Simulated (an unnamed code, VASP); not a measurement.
SbP5: VASP beside the unnamed code

```
Sb P
1.0
     4.87333    0.00000    0.00000
    -2.43666    4.22042    0.00000
     0.00000    0.00000    5.15132
Sb P
1 5
Cartesian
  0.0000 0.0000 0.0000
  2.4367 0.0000 2.5757
  1.2183 2.1102 2.5757
  -1.2183 2.1102 2.5757
  0.0000 2.8136 0.0000
  2.4367 1.4068 0.0000
```

Change from the starting cell: species swapped into the TmNi5 type (P6/mmm, No. 191).

Alike in both runs: functional PBE; k mesh 3 × 3 × 4; occupations gaussian, width 0.1 eV; no spin polarisation.

The unnamed code relaxed the structure, and its values are those at the end. VASP's run is a single point on that final structure, the one shown.

|  | VASP | unnamed code |
| --- | --- | --- |
| version | VASP 6.6.1 | unnamed code |
| potentials or method | VASP PAW PBE potentials, release 64 (Sb, P) | scalar-relativistic, plane waves, PAW |
| plane-wave cutoff (eV) | 520 | 420 |
| valence electrons in the cell | 30 | 40 |

```csv
,VASP,unnamed code,unnamed code less VASP
gap on the k mesh at the Fermi level (eV),none,none,-
pressure (GPa),-0.2,0.0,+0.19
```

A gap of «none» marks a metal or a gap that the smearing closes. VASP's potentials hold 30 valence electrons a cell and the unnamed code's 40, so a difference there can come from the potentials and not from the codes.

The k mesh is coarse, so the values compare programs but aren't converged. Neither program's run includes spin-orbit coupling.

Time and hardware:

- unnamed code: 31 s of wall time on 1 thread of an Intel Xeon at 2.7 GHz, started by `dft run input.yaml --threads 1 --pin off --max-ram 2560MiB --backend cpu --events-out ev --progress --plain --runs-dir out`.

Each time is that of a single run on a shared host, so it is rough. The unnamed code's time covers its whole relaxation, of 9 steps. The unnamed code was a development build. These times show the scale of the cost.
